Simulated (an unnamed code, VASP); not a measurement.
## Two plane-wave programs on MoS2

```
Mo S
1.0
     3.05338    0.00000    0.00000
    -1.52669    2.64430    0.00000
     0.00000    0.00000   13.62661
Mo S
2 4
Cartesian
  0.0000 1.7629 3.4067
  1.5267 0.8814 10.2200
  0.0000 1.7629 8.5302
  1.5267 0.8814 1.7169
  0.0000 1.7629 11.9098
  1.5267 0.8814 5.0964
```

Alike in both runs: task single point; functional PBEsol; k mesh 12 × 12 × 4; no spin polarisation.

|  | VASP | unnamed code |
| --- | --- | --- |
| version | VASP 6.6.1 | unnamed code |
| potentials or method | VASP PAW PBE potentials, release 64 (Mo_sv, S) | scalar-relativistic, plane waves, PAW |
| plane-wave cutoff (eV) | 520 | 420 |
| occupations | methfessel-paxton of order 1, width 0.149 eV | cold, width 0.2 eV |
| valence electrons in the cell | 52 | 52 |

```csv
,VASP,unnamed code,unnamed code less VASP
gap on the k mesh at the Fermi level (eV),1.03,1.03,-0.002
least direct gap on the mesh (eV),1.78,1.77,-0.005
pressure (GPa),-4.2,-4.2,-0.01
"traceless stress, the component that is largest in VASP (GPa)",-13.07,-13.03,+0.040
rms of the force components (eV/Å),0.796,0.797,+0.0011
```

VASP's potentials were made for PBE, not for PBEsol. Atom by atom the forces differ by 0.001 eV/Å (rms over components).

Time and hardware:

|  | VASP | unnamed code |
| --- | --- | --- |
| wall time | not given | 4.6 s |
| run on | 1 core | 2 threads |
| processor | Intel Xeon 6975P-C (Granite Rapids) | AMD EPYC 7R43 (Zen 3) |
| launch command | `mpirun -np 1 vasp_std > vasp.out` | `dft run input.yaml --threads 2 --pin off --max-ram 4096MiB --backend cpu --events-out ev --progress --plain --runs-dir out` |

Each time is that of a single run on a host shared with other jobs, which can slow it. A time includes anything else that the run computed. The unnamed code was a development build.
